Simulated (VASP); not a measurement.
A run of VASP 6.6.1 is set up as follows.

File INCAR:

```
ALGO = Normal
EDIFF = 1E-6
ENCUT = 520
GGA = PE
ISIF = 2
ISMEAR = 0
ISPIN = 2
LASPH = T
LCHARG = F
LMAXMIX = 4
LORBIT = 11
LREAL = Auto
LUSENCCL = F
LWAVE = F
MAGMOM = 0 0 0 0.2 0 0.2 0 0 0 0 0 0 0 0 0.2 0 0.2 0.2 0 0.2 0 0 0 0 0 0.2 0 0.2 0 0 0 0.2 0 0 0 0 0 0 0 0 0 0 0 0 0 0 0
NBANDS = 238
NELM = 150
PREC = Accurate
SIGMA = 0.05
```

KPOINTS

```
k-points
0
Gamma
  2 1 1
```

Contents of POSCAR:

```
Mo16S31
1.0
    6.3200000000     -0.0000010000      0.0000000000
    0.0000000000     10.9465600000      0.0000000000
   -1.5800000000     -0.9122130000     12.3000000000
Mo S
16 31
Direct
    0.0004049198      0.0000912962     -0.0001452661
    0.5005047137      0.0001026965      0.0005468627
    0.2504031057      0.2501023867      0.0005460894
    0.3708997047      0.1224907228      0.5017746979
    0.7506771306      0.2500950283      0.0005216760
    0.8804702448      0.1225352234      0.5017118338
    0.5006165770      0.5002655125      0.0008385671
    0.6242167984      0.3729262167      0.4954480046
    0.0005545697      0.5002355077      0.0008476687
    0.1245217575      0.3710366666      0.4972016303
    0.7506265328      0.7503485585      0.0007720894
    0.8742578787      0.6248109357      0.4962459454
    0.2504755039      0.7503589081      0.0007357699
    0.3741379152      0.6247722093      0.4961920297
    0.1256062649      0.8796213978      0.5021708053
    0.6255636072      0.8780548468      0.5013395019
    0.5933203092      0.0306923456      0.3740375834
    0.3375833843      0.2728300292      0.3707259361
    0.4684141290      0.1562954281      0.8732978935
    0.8479754699      0.2728281526      0.3705109855
    0.9686246961      0.1564655701      0.8729112647
    0.5921719464      0.5307563399      0.3682377574
    0.7185761780      0.4064907804      0.8734095367
    0.0923854086      0.5285386400      0.3697220577
    0.2185668216      0.4064449040      0.8734233135
    0.8468128243      0.7890785597      0.3735605303
    0.9685091263      0.6561869618      0.8734629794
    0.3398372274      0.7890524702      0.3735941126
    0.4685970024      0.6562099048      0.8734754263
    0.2188385166      0.9061447370      0.8729964094
    0.7181636441      0.9060462954      0.8730761760
    0.1573880105      0.0530095401      0.6291260979
    0.6576494909      0.0563013843      0.6288560797
    0.4090900986      0.3007751995      0.6249934296
    0.5326144373      0.1774306753      0.1278359231
    0.9041679266      0.3007195085      0.6249974996
    0.0325336632      0.1767278083      0.1276635108
    0.6559800838      0.5507397736      0.6229118303
    0.7825307490      0.4271689062      0.1279526042
    0.1559914210      0.5510579736      0.6225448821
    0.2825978531      0.4272188439      0.1279420057
    0.9099156285      0.8008569433      0.6267541297
    0.0326153169      0.6777620750      0.1282072388
    0.4041211878      0.8010281560      0.6266445145
    0.5325075429      0.6778096061      0.1281070741
    0.2817336949      0.9281494424      0.1279480541
    0.7833311058      0.9281344112      0.1280146351
```

Potentials or basis: VASP PAW PBE potentials, release 64 (Mo_sv, S).

Run with:

```bash
$ cat potpaw_PBE.64/Mo_sv/POTCAR potpaw_PBE.64/S/POTCAR > POTCAR
$ mpirun -np 1 vasp_std > vasp.out
```

Task: Predict the pressure.

Result: 2.0 GPa.

Task: Estimate the largest force.

Result: 0.050 eV/Å.

Task: What does it give for the net moment?

Result: 0.00 μB per cell.

Forces in eV/Å, atoms in the order of the input:
```
Mo   0.001  0.004  0.003
Mo   0.000  0.004  0.001
Mo  -0.001  0.004 -0.007
Mo  -0.009  0.018  0.037
Mo  -0.001  0.004 -0.006
Mo  -0.015  0.021  0.023
Mo  -0.002  0.000 -0.003
Mo  -0.009 -0.015  0.008
Mo   0.001  0.003 -0.002
Mo  -0.003  0.007  0.019
Mo  -0.001  0.001  0.002
Mo  -0.006 -0.011  0.004
Mo   0.000  0.001 -0.002
Mo   0.011  0.004  0.015
Mo   0.010 -0.044  0.022
Mo  -0.020 -0.012  0.017
S    0.010 -0.004 -0.015
S    0.007  0.013 -0.018
S    0.000 -0.003  0.012
S   -0.009  0.011  0.005
S    0.001 -0.003  0.021
S   -0.006  0.007  0.002
S   -0.003 -0.005  0.020
S    0.000  0.018  0.018
S    0.001 -0.003  0.015
S   -0.006 -0.004  0.008
S    0.000  0.000  0.021
S    0.011  0.006  0.001
S    0.000  0.002  0.019
S   -0.001 -0.001  0.015
S   -0.001 -0.001  0.013
S    0.012  0.011 -0.005
S    0.006 -0.018 -0.018
S    0.011 -0.013 -0.018
S    0.001 -0.005 -0.016
S    0.003 -0.011 -0.022
S    0.002 -0.005 -0.011
S    0.003  0.008 -0.027
S    0.001  0.000 -0.015
S   -0.002  0.003 -0.027
S    0.000  0.001 -0.009
S    0.004  0.012 -0.018
S    0.000  0.003 -0.011
S    0.000 -0.009 -0.024
S    0.000  0.000 -0.013
S   -0.001  0.000 -0.013
S    0.001 -0.001 -0.018
```

Caveat: the k points lie up to 0.58 Å⁻¹ apart.

Cost: the PBE single point behind this (47 atoms in its input) took 4.6 min on one NVIDIA H100 GPU, with one MPI rank of AMD EPYC 7R13 (Zen 3). The host and GPU were shared with other jobs, which can slow a run.
